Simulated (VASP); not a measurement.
# Dy3GaS2 (I4/mmm) in VASP: a series of runs

Runs on Dy3GaS2. Level: PBE. Tasks: single point.

All numbers are computed with VASP 6.6.1; they aren't measurements. Logs are shortened: lines on timing, memory, paths and dates and some standing lists are left out, and cuts for length are marked.

### 1 The cell of the first run

It takes space group I4/mmm (No. 139, tetragonal). The conventional cell has a = 5.274 Å, b = 5.274 Å, c = 13.059 Å, α = 90.00°, β = 90.00°, γ = 90.00°. Dy (site symmetry 4mm) has 1 Ga at 2.80 Å and 5 Dy at 3.73 to 3.84 Å and 4 S at 3.85 Å within 3.9 Å. Within 3.5 Å of Dy (site symmetry 4/mmm) lie 4 S at 2.64 Å. Within 3.5 Å of Ga (site symmetry 4/mmm) lie 4 S at 2.64 Å and 2 Dy at 2.80 Å. S (site symmetry mmm) has 2 Dy at 2.64 Å and 2 Ga at 2.64 Å within 3.5 Å.

The cell was generated, and may not be a known phase.

### 2 Single point, PBE

INCAR reads:

```
PREC     = Accurate       # precision mode
ENCUT    = 500            # plane-wave cutoff, eV
EDIFF    = 1E-6           # SCF threshold, eV
ISMEAR   = 0              # smearing method
SIGMA    = 0.2            # smearing width, eV
LREAL    = F              # projectors in reciprocal space
LASPH    = T              # aspherical terms in the spheres
NELM     = 200            # most SCF steps
ALGO     = Normal         # electronic algorithm
ISIF     = 2              # what is computed and relaxed
LWAVE    = F              # write WAVECAR
LCHARG   = F              # write CHGCAR
GGA      = PE             # functional
NBANDS   = 35             # bands
GGA_COMPAT= F            
LMAXMIX  = 6              # l up to which the mixer works
```

KPOINTS reads:

```
regular mesh
0
Gamma
  4 4 4
```

POSCAR reads:

```
Dy3GaS2
1.0
   -2.6368440939      2.6368440939      6.5293911590
    2.6368440939     -2.6368440939      6.5293911590
    2.6368440939      2.6368440939     -6.5293911590
Dy Ga S
3 1 2
Direct
    0.7854378047      0.7854378047      0.0000000000
    0.2145621953      0.2145621953      0.0000000000
    0.5000000000      0.5000000000      0.0000000000
    0.0000000000      0.0000000000      0.0000000000
    0.5000000000      0.0000000000      0.5000000000
    0.0000000000      0.5000000000      0.5000000000
```

Potentials or basis: VASP PAW PBE potentials, release 64 (Dy_3, Ga_d, S), 4f in core.

Started as:

```
cat potpaw_PBE.64/Dy_3/POTCAR potpaw_PBE.64/Ga_d/POTCAR potpaw_PBE.64/S/POTCAR > POTCAR
mpirun -np 1 vasp_std > vasp.out
```

OUTCAR:

```text
PREC = Accurate
   ENCUT = 500
   EDIFF = 1E-6
   ISMEAR = 0
   LREAL = F
   LASPH = T
   NELM = 200
   ISIF = 2
   GGA = PE

 ion  position               nearest neighbor table
   1  0.785  0.785  0.000-   4 2.80   3 3.73
   2  0.215  0.215  0.000-   4 2.80   3 3.73
   3  0.500  0.500  0.000-   5 2.64   6 2.64   5 2.64   6 2.64   1 3.73   2 3.73
   4  0.000  0.000  0.000-   5 2.64   6 2.64   6 2.64   5 2.64   1 2.80   2 2.80
   5  0.500  0.000  0.500-   3 2.64   4 2.64   3 2.64   4 2.64
   6  0.000  0.500  0.500-   3 2.64   4 2.64   4 2.64   3 2.64

  LATTYP: Found a body centered tetragonal cell.
 ALAT       =     5.2736881878
 C/A-ratio  =     2.4762143405

  Lattice vectors:

 A1 = (  -2.6368440939,   2.6368440939,   6.5293911590)
 A2 = (   2.6368440939,  -2.6368440939,   6.5293911590)
 A3 = (   2.6368440939,   2.6368440939,  -6.5293911590)

Analysis of symmetry for initial positions (statically):
=====================================================================
 Subroutine PRICEL returns:
 Original cell was already a primitive cell.

 Routine SETGRP: Setting up the symmetry group for a
 body centered tetragonal supercell.

 Subroutine GETGRP returns: Found 16 space group operations
 (whereof 16 operations were pure point group operations)
 out of a pool of 16 trial point group operations.

The static configuration has the point symmetry D_4h.

Analysis of symmetry for dynamics (positions and initial velocities):
=====================================================================
 Subroutine PRICEL returns:
 Original cell was already a primitive cell.

 Routine SETGRP: Setting up the symmetry group for a
 body centered tetragonal supercell.

 Subroutine GETGRP returns: Found 16 space group operations
 (whereof 16 operations were pure point group operations)
 out of a pool of 16 trial point group operations.

The dynamic configuration has the point symmetry D_4h.

 Subroutine INISYM returns: Found 16 space group operations
 (whereof 16 operations are pure point group operations),
 and found     1 'primitive' translations

----------------------------------------------------------------------------------------

                                     Primitive cell

  volume of cell :     181.5940

  direct lattice vectors                    reciprocal lattice vectors
    -2.636844094  2.636844094  6.529391159     0.000000000  0.189620615  0.076576818
     2.636844094 -2.636844094  6.529391159     0.189620615  0.000000000  0.076576818
     2.636844094  2.636844094 -6.529391159     0.189620615  0.189620615  0.000000000

  length of vectors
     7.519231507  7.519231507  7.519231507     0.204499357  0.204499357  0.268164046

  position of ions in fractional coordinates (direct lattice)
     0.785437805  0.785437805  0.000000000
     0.214562195  0.214562195  0.000000000
     0.500000000  0.500000000  0.000000000
     0.000000000  0.000000000  0.000000000
     0.500000000  0.000000000  0.500000000
     0.000000000  0.500000000  0.500000000

  ion indices of the primitive-cell ions
   primitive index   ion index
                 1           1
                 2           2
                 3           3
                 4           4
                 5           5
                 6           6

----------------------------------------------------------------------------------------

 KPOINTS: regular mesh

Automatic generation of k-mesh.
 Grid dimensions read from file:
 generate k-points for:    4    4    4

 Generating k-lattice:

  Cartesian coordinates                     Fractional coordinates (reciprocal lattice)
     0.000000000  0.047405154  0.019144205     0.250000000  0.000000000  0.000000000
     0.047405154  0.000000000  0.019144205     0.000000000  0.250000000  0.000000000
     0.047405154  0.047405154  0.000000000     0.000000000  0.000000000  0.250000000

  Length of vectors
     0.051124839  0.051124839  0.067041012

  Shift w.r.t. Gamma in fractional coordinates (k-lattice)
     0.000000000  0.000000000  0.000000000

 Subroutine IBZKPT returns following result:
 ===========================================

 Found     13 irreducible k-points:

 Following reciprocal coordinates:
            Coordinates               Weight
  0.000000  0.000000  0.000000      1.000000
  0.250000  0.000000  0.000000      8.000000
  0.500000  0.000000  0.000000      4.000000
  0.250000  0.250000  0.000000      8.000000
  0.500000  0.250000  0.000000     16.000000
 -0.250000  0.250000  0.000000      4.000000
  0.500000  0.500000  0.000000      2.000000
  0.250000  0.250000  0.250000      2.000000
 -0.250000  0.250000  0.250000      4.000000
  0.500000  0.500000  0.250000      4.000000
 -0.250000  0.500000  0.250000      8.000000
 -0.250000 -0.250000  0.250000      2.000000
  0.500000  0.500000  0.500000      1.000000
   k-points           NKPTS =     13   k-points in BZ     NKDIM =     13   number of bands    NBANDS=     35
   number of dos      NEDOS =    301   number of ions     NIONS =      6
   total plane-waves  NPLWV = 175616
   dimension x,y,z NGX =    56 NGY =   56 NGZ =   56
   dimension x,y,z NGXF=   112 NGYF=  112 NGZF=  112
   ions per type =               3   1   2
   NGX,Y,Z   is equivalent  to a cutoff of  12.38, 12.38, 12.38 a.u.
   NGXF,Y,Z  is equivalent  to a cutoff of  24.76, 24.76, 24.76 a.u.
 SYSTEM =  unknown system
   PREC   = accura    normal or accurate (medium, high low for compatibility)
   ISTART =      0    job   : 0-new  1-cont  2-samecut
   ICHARG =      2    charge: 1-file 2-atom 10-const
   ISPIN  =      1    spin polarized calculation?
   LNONCOLLINEAR =      F non collinear calculations
   LSORBIT =      F    spin-orbit coupling
   LASPH  =      T    aspherical Exc in radial PAW
   ENCUT  =  500.0 eV  36.75 Ry    6.06 a.u.  13.71 13.71 13.71*2*pi/ulx,y,z
   NELM   =    200;   NELMIN=  2; NELMDL= -5     # of ELM steps
   EDIFF  = 0.1E-05   stopping-criterion for ELM
   LREAL  =      F    real-space projection
   EDIFFG = 0.1E-04   stopping-criterion for IOM
   NSW    =      0    number of steps for IOM
   IBRION =     -1    ionic relax: 0-MD 1-quasi-New 2-CG
   NFREE  =      0    steps in history (QN), initial steepest desc. (CG)
   ISIF   =      2    stress and relaxation
   ISYM   =      2    0-nonsym 1-usesym 2-fastsym
   POTIM  = 0.5000    time-step for ionic-motion
   TEBEG  =    0.0;   TEEND  =   0.0 temperature during run
   PSTRESS=    0.0 pullay stress
   NELECT =      52.0000    total number of electrons
   NUPDOWN=      -1.0000    fix difference up-down
   EMIN   =  10.00;   EMAX   =-10.00  energy-range for DOS
   EFERMI =   0.00;   METHOD = LEGACY
   ISMEAR =     0;   SIGMA  =   0.20  broadening in eV -4-tet -1-fermi 0-gaus
   EFERMI_NEDOS =   21; number of points for ismear=-14 and -15
   IALGO  =     38    algorithm
   IMIX   =      4    mixing-type and parameters
     AMIX     =   0.40;   BMIX     =  1.00
     AMIX_MAG =   1.60;   BMIX_MAG =  1.00
  volume/ion in A,a.u.               =      30.27       204.24
  Fermi-wavevector in a.u.,A,eV,Ry     =   1.079051  2.039111 15.841966  1.164352
  Thomas-Fermi vector in A             =   2.215006
   LORBIT       =      0    0 simple, 1 ext, 2 COOP (PROOUT), +10 PAW based schemes
   GGA     = PE    functional components
   LHFCALC =     F    Hartree Fock is set to
   AEXX    =    0.0000 exact exchange contribution
   IVDW    =     0    specifies the selected vdW correction
   LEPSILON=     F    determine dielectric tensor
   LRPA    =     F    only Hartree local field effects (RPA)
 non-spin polarized calculation
 Gauss-broadening in eV      SIGMA  =   0.20
  energy-cutoff  :      500.00
  volume of cell :      181.59
 maximum number of plane-waves:      4648
 NGX is ok and might be reduce to    56
   NGX = 27   NGY = 27   NGZ = 27

 number of electron      51.9999994 magnetization

 Free energy of the ion-electron system (eV)
  ---------------------------------------------------
  ext. energy  EPLUGINS =         0.00000000
  ---------------------------------------------------
  free energy    TOTEN  =       -26.21956073 eV

  energy without entropy =      -26.04824778  energy(sigma->0) =      -26.13390426

 E-fermi :   3.2742     XC(G=0):  -9.0896

 val. band max:        3.2659297869   @ k =   0.2500   0.2500   0.2500
 cond. band min:       3.2785252990   @ k =   0.2500   0.2500   0.2500
 fundamental gap:      0.0125955122
 Fermi energy:         3.2741740943

 k-point     1 :       0.0000    0.0000    0.0000
  band No.  band energies     occupation
      1     -21.1476      2.00000
      2     -21.1476      2.00000
      3     -21.0227      2.00000
      4     -21.0227      2.00000
      5     -20.9842      2.00000
      6     -20.9691      2.00000
[... 27 lines left out ...]
     34       5.2692      0.00000
     35       5.2693      0.00000

 k-point     2 :       0.2500    0.0000    0.0000
  band No.  band energies     occupation
      1     -21.1338      2.00000
      2     -21.1294      2.00000
      3     -21.0479      2.00000
      4     -21.0411      2.00000
      5     -20.9812      2.00000
      6     -20.9630      2.00000
[... 27 lines left out ...]
     34       5.2213      0.00000
     35       5.5620      0.00000

 k-point     3 :       0.5000    0.0000    0.0000
  band No.  band energies     occupation
      1     -21.0963      2.00000
      2     -21.0948      2.00000
      3     -21.0855      2.00000
      4     -21.0853      2.00000
      5     -20.9779      2.00000
      6     -20.9596      2.00000
[... 27 lines left out ...]
     34       5.2742      0.00000
     35       5.3913      0.00000
[... 305 lines left out ...]
 k-point    12 :      -0.2500   -0.2500    0.2500
  band No.  band energies     occupation
      1     -21.1477      2.00000
      2     -21.1477      2.00000
      3     -21.0228      2.00000
      4     -21.0228      2.00000
      5     -20.9868      2.00000
      6     -20.9640      2.00000
[... 27 lines left out ...]
     34       5.3389      0.00000
     35       5.8472      0.00000

 k-point    13 :       0.5000    0.5000    0.5000
  band No.  band energies     occupation
      1     -21.1478      2.00000
      2     -21.1478      2.00000
      3     -21.0228      2.00000
      4     -21.0228      2.00000
      5     -20.9793      2.00000
      6     -20.9694      2.00000
[... 27 lines left out ...]
     34       6.1594      0.00000
     35       6.1608      0.00000

------------------------ aborting loop because EDIFF is reached ----------------------------------------

  FORCE on cell =-STRESS in cart. coord.  units (eV):
  Direction    XX          YY          ZZ          XY          YZ          ZX
  --------------------------------------------------------------------------------------
  -------------------------------------------------------------------------------------
  Total        0.2703242      0.2703242      0.7995603      0.0000000      0.0000000     -0.0000000
  in kB        2.3850305      2.3850305      7.0544025      0.0000000      0.0000000     -0.0000000
  external PRESSURE =       3.9414878 kB  Pullay stress =       0.0000000 kB

 VOLUME and BASIS-vectors are now :
 -----------------------------------------------------------------------------
  energy-cutoff  :      500.00
  volume of cell :      181.59
      direct lattice vectors                 reciprocal lattice vectors
    -2.636844094  2.636844094  6.529391159     0.000000000  0.189620615  0.076576818
     2.636844094 -2.636844094  6.529391159     0.189620615  0.000000000  0.076576818
     2.636844094  2.636844094 -6.529391159     0.189620615  0.189620615  0.000000000

 POSITION                                       TOTAL-FORCE (eV/Angst)
 -----------------------------------------------------------------------------------
      0.00000      0.00000     10.25686         0.000000      0.000000     -0.037242
      0.00000      0.00000      2.80192        -0.000000     -0.000000      0.037242
      0.00000      0.00000      6.52939         0.000000      0.000000     -0.000000
      0.00000      0.00000      0.00000         0.000000      0.000000     -0.000000
      0.00000      2.63684      0.00000         0.000000      0.000000     -0.000000
      2.63684      0.00000      0.00000         0.000000      0.000000     -0.000000
 -----------------------------------------------------------------------------------
    total drift:                                0.000000      0.000000      0.000000

  FREE ENERGIE OF THE ION-ELECTRON SYSTEM (eV)
  ---------------------------------------------------
  free  energy   TOTEN  =       -26.2195607302 eV

  energy  without entropy=      -26.0482477835  energy(sigma->0) =      -26.13390426
```

Run time: 86 s. Hardware: 1 thread of AMD EPYC 9R45 (Zen 5), shared host; peak memory 0.42 GiB.

What came out:

| Quantity | Value |
| --- | --- |
| Free energy | -26.2196 eV |
| Pressure | 0.4 GPa |
| Largest force | 0.037 eV/Å |
| Band gap on the k mesh | zero (bands 26 and 27 overlap by 0.32 eV) |

Forces in eV/Å, atoms in the order of the input:
```
Dy   0.000  0.000 -0.037
Dy   0.000  0.000  0.037
Dy   0.000  0.000  0.000
Ga   0.000  0.000  0.000
S    0.000  0.000  0.000
S    0.000  0.000  0.000
```

Caveat: spin-orbit coupling is left out, which moves the levels of the heavy elements; the 4f electrons are frozen in the core, so they carry no moment and show no levels; the run has no spin polarisation. With open d or f shells a metallic result of PBE can be an artefact of self-interaction; +U or a hybrid may open a gap.

### 3 Single point, PBE

This run uses another cell than the first one, of 33.05 Å³/atom.

INCAR reads:

```
SYSTEM = Dy3GaS2
ALGO     = Normal         ! electronic algorithm
EDIFF    = 1E-6           ! SCF threshold, eV
ENCUT    = 500            ! plane-wave cutoff, eV
GGA      = PE             ! functional
GGA_COMPAT= .FALSE.      
ISIF     = 2              ! what is computed and relaxed
ISMEAR   = 0              ! smearing method
LASPH    = .TRUE.         ! aspherical terms in the spheres
LCHARG   = .FALSE.        ! write CHGCAR
LMAXMIX  = 6              ! l up to which the mixer works
LREAL    = .FALSE.        ! projectors in reciprocal space
LWAVE    = .FALSE.        ! write WAVECAR
NBANDS   = 35             ! bands
NELM     = 200            ! most SCF steps
PREC     = Accurate       ! precision mode
SIGMA    = 0.2            ! smearing width, eV
```

KPOINTS reads:

```
k-points
0
G
  4 4 4
  0 0 0
```

POSCAR reads:

```
Dy3GaS2
1.0
   -3.1117484374      3.1117484374      5.1200708434
    3.1117484374     -3.1117484374      5.1200708434
    3.1117484374      3.1117484374     -5.1200708434
Dy Ga S
3 1 2
Direct
    0.5000000000      0.0000000000      0.5000000000
    0.0000000000      0.5000000000      0.5000000000
    0.5000000000      0.5000000000      0.0000000000
    0.0000000000      0.0000000000      0.0000000000
    0.7500000000      0.2500000000      0.5000000000
    0.2500000000      0.7500000000      0.5000000000
```

Potentials or basis: VASP PAW PBE potentials, release 64 (Dy_3, Ga_d, S), 4f in core.

Started as:

```
cat potpaw_PBE.64/Dy_3/POTCAR potpaw_PBE.64/Ga_d/POTCAR potpaw_PBE.64/S/POTCAR > POTCAR
mpirun -np 1 vasp_std > vasp.out
```

Wall time 82 s (1 thread of AMD EPYC 9R45 (Zen 5), shared host); peak memory 0.36 GiB.

The run converged. Its results:

- Free energy: -26.2359 eV
- Pressure: 0.5 GPa
- Band gap on the k mesh: zero (bands 26 and 27 overlap by 0.42 eV)

Stress tensor (GPa, compression positive):
```
0.58 0.00 0.00
0.00 0.58 0.00
0.00 0.00 0.41
```

Levels at points of the mesh, in eV from the Fermi level:
| k point | band 24 | band 25 | band 26 | band 27 | band 28 | band 29 |
| --- | --- | --- | --- | --- | --- | --- |
| (0.00, 0.00, 0.00) | -1.45 | -0.89 | -0.58 | 0.52 | 0.52 | 1.28 |
| (0.50, 0.00, 0.00) | -1.58 | -0.73 | -0.27 | 1.05 | 1.25 | 1.30 |
| (0.50, 0.50, 0.00) | -1.33 | -1.25 | 0.45 | 0.61 | 1.34 | 1.34 |
| (0.50, 0.50, 0.50) | -1.46 | -0.79 | -0.61 | 0.35 | 0.35 | 0.83 |

Caveat: spin-orbit coupling is left out, which moves the levels of the heavy elements; the 4f electrons are frozen in the core, so they carry no moment and show no levels; the run has no spin polarisation. With open d or f shells a metallic result of PBE can be an artefact of self-interaction; +U or a hybrid may open a gap.

The gap in the log of VASP goes by the Fermi energy; the results here count the filled bands.